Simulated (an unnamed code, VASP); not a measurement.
## One calculation of Ca8F17, two programs

```xyz
25
Lattice="0.0000 5.4066 5.4066 5.4066 0.0000 5.4066 5.4066 5.4066 0.0000" Properties=species:S:1:pos:R:3 pbc="T T T"
Ca    0.0302   -0.0305    0.0000
Ca    2.7072    2.6468    0.0000
Ca    2.7053   -0.0285    2.6867
Ca    5.4086    2.6754    2.7040
Ca    0.0020    2.6754    2.7026
Ca    2.7053    5.3781    2.7199
Ca    2.7042    2.7026    5.4066
Ca    5.3818    5.3795    5.4066
F     1.3066    1.3694    1.4013
F     4.1038    3.9815    4.0057
F     4.0467    4.0359    1.3400
F     6.7702    6.7202    4.0658
F     4.0484    1.3145    4.0668
F     6.7703    4.0350    6.7451
F     6.7703    4.0350    4.0681
F     9.4550    6.7211    6.7464
F     1.3057    3.9786    4.0030
F     4.1062    6.7773    6.8099
F     4.1062    6.7773    4.0033
F     6.7123    9.3852    6.8102
F     4.1038    3.9815    6.8075
F     6.7132    6.7760    9.4119
F     6.7702    6.7202    6.7474
F     9.4533    9.4425    9.4732
F     2.7049    5.3750    5.4066
```

Alike in both runs: functional PBEsol; k mesh 2 × 2 × 2; occupations gaussian, width 0.05 eV; collinear spin.

The unnamed code relaxed the structure, and its values are those at the end. VASP's run is a single point on that final structure, the one shown.

|  | VASP | unnamed code |
| --- | --- | --- |
| version | VASP 6.6.1 | unnamed code |
| potentials or method | VASP PAW PBE potentials, release 64 (Ca_sv, F) | scalar-relativistic, plane waves, PAW |
| plane-wave cutoff (eV) | 520 | 420 |
| valence electrons in the cell | 199 | 199 |

VASP gave:

| Quantity | Value |
| --- | --- |
| rms of the force components (eV/Å) | 0.007 |
| net moment per atom (μB) | 0.04 |
| size of the moment on the site where the two differ most (μB) | 0.42 |

What did the unnamed code give for the same quantities?

rms of the force components (eV/Å): 0.006; net moment per atom (μB): 0.04; size of the moment on the site where the two differ most (μB): 0.46.

VASP's potentials were made for PBE, not for PBEsol, and the unnamed code warns of the same on its side. Site moments also hang on the region over which each program counts them. The unnamed code's warnings: structure snapped to symmetry.

The k mesh is coarse, so the values compare programs but aren't converged.

How long it took:

|  | unnamed code | VASP |
| --- | --- | --- |
| wall time | 77 s | not given |
| run on | 4 threads | 1 core |
| processor | Arm Neoverse V2 | Intel Xeon Platinum 8488C (Sapphire Rapids) |
| launch command | `dft run input.yaml --threads 4 --pin off --max-ram 10240MiB --backend cpu --events-out ev --progress --plain --runs-dir out` | `mpirun -np 1 vasp_std > vasp.out` |

Each time is that of a single run on a host shared with other jobs, which can slow it. The unnamed code's time covers its whole relaxation, of 7 steps. The unnamed code was a development build.
